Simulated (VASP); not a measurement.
Runs of VASP 6.6.1 on RbCl. The structure is that of space group Fm-3m (No. 225), or close to it. The cells are those of the table. 

| level | potentials or basis | cell | k mesh | cutoff (eV) | gap on the mesh (eV) | pressure (GPa) |
| --- | --- | --- | --- | --- | --- | --- |
| LDA | VASP PAW LDA potentials, release 64 (Rb_sv, Cl) | a = 4.691 Å, angles 60.0°, 2 atoms | 7 × 7 × 7 | 500 | (b) | -1.9 |
| LDA | VASP PAW LDA potentials, release 64 (Rb_sv, Cl) | a = 4.630 Å, angles 60.0°, 2 atoms | 7 × 7 × 7 | 500 | 4.60 | (d) |
| PBE | VASP PAW PBE potentials, release 64 (Rb_sv, Cl) | a = 4.630 Å, angles 60.0°, 2 atoms | 6 × 6 × 6 | 500 | 5.05 | 1.2 |
| r2SCAN | VASP PAW PBE potentials, release 64 (Rb_sv, Cl) | a = 4.630 Å, angles 60.0°, 2 atoms | 7 × 7 × 7 | 550 | 5.65 | 0.6 |
| r2SCAN | VASP PAW PBE potentials, release 64 (Rb_sv, Cl) | a = 4.536 Å, angles 60.0°, 2 atoms | 7 × 7 × 7 | 550 | (a) | 2.0 |
| LDA | VASP PAW LDA potentials, release 64 (Rb_sv, Cl) | a = 4.721 Å, angles 60.0°, 2 atoms | 7 × 7 × 7 | 500 | 4.43 | (c) |

Alike in all rows: task single point; no spin polarisation; smearing fermi-dirac 0.05 eV.

Fill in the values left out.

(a) 5.86; (b) 4.49; (c) -2.1; (d) -1.4.

Caveats: an odd mesh through Γ misses points on the zone boundary, where band edges can lie (at least some runs); the PAW data sets were made with another functional, which shifts forces and pressure a little (at least some runs).

A k mesh can miss the band edges, and the runs leave out spin-orbit coupling on Rb.

Wall times with 2 atoms in the input: PBE single point, 25 s; LDA single point (3 runs), 17 to 30 s each; r2SCAN single point (2 runs), 2.3 to 2.4 min each. They ran on one MPI rank of AMD EPYC 7R43 (Zen 3) or Intel Xeon Platinum 8259CL (Skylake/Cascade Lake). Launch command: `mpirun -np 1 vasp_std > vasp.out`. Each time covers all that its run computed. The hosts were shared with other jobs.
